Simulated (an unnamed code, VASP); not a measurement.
**Nb in VASP and in the unnamed code**

The input POSCAR:

```
Nb
1.0
   -1.6639500000      1.6639500000      1.5807525000
    1.6639500000     -1.6639500000      1.5807525000
    1.6639500000      1.6639500000     -1.5807525000
Nb
1
Direct
    0.0000000000      0.0000000000      0.0000000000
```

File INCAR.step1:

```
PREC = Accurate
ENCUT = 520
ISMEAR = 0
SIGMA = 0.15
LREAL = F
LASPH = T
NELM = 60
NBANDS = 12
GGA = PE
ALGO = Normal
EDIFF = 1E-4
LWAVE = T
LCHARG = F
```

INCAR.step2

```
PREC = Accurate
ENCUT = 520
EDIFF = 1E-6
ISMEAR = 0
SIGMA = 0.15
LREAL = F
LASPH = T
NELM = 60
ALGO = Normal
ISIF = 2
LWAVE = F
LCHARG = F
METAGGA = R2SCAN
LMIXTAU = T
NBANDS = 12
ISTART = 1
```

The input KPOINTS:

```
regular mesh
0
Gamma
  20 20 20
```

Input for the unnamed code:

```yaml
crystal:
  lattice:
    - [-1.66395, 1.66395, 1.5807525]
    - [1.66395, -1.66395, 1.5807525]
    - [1.66395, 1.66395, -1.5807525]
  atoms:
    - { symbol: Nb, position: [0.0, 0.0, 0.0] }
basis:
  ecutwfc: 500
kpoints:
  mp_grid: { grid: [20, 20, 20] }
hamiltonian:
  xc: r2scan
scf:
  occupations: { method: gaussian, width: 0.15 }
output:
  forces: true
  stress: true
  eigenvalues: true
```

Change from the starting cell: strain +0.000 along x and y, -0.050 along z, atoms carried along.

Alike in both runs: task single point; functional r2SCAN; k mesh 20 × 20 × 20; occupations gaussian, width 0.15 eV; no spin polarisation.

|  | VASP | unnamed code |
| --- | --- | --- |
| version | VASP 6.6.1 | unnamed code |
| potentials or method | VASP PAW PBE potentials, release 64 (Nb_sv) | scalar-relativistic, plane waves, PAW |
| plane-wave cutoff (eV) | 520 | 500 |
| valence electrons in the cell | 13 | 13 |

|  | VASP | unnamed code | unnamed code less VASP |
| --- | --- | --- | --- |
| gap on the k mesh at the Fermi level (eV) | none | none | - |
| pressure (GPa) | 5.3 | 5.5 | +0.19 |
| traceless stress, the component that is largest in VASP (GPa) | 3.38 | 3.38 | +0.005 |

VASP's potentials were made for PBE, not for r2SCAN. A gap of «none» marks a metal or a gap that the smearing closes. The functional is the same, so the differences come from potentials, cutoffs and numerics.
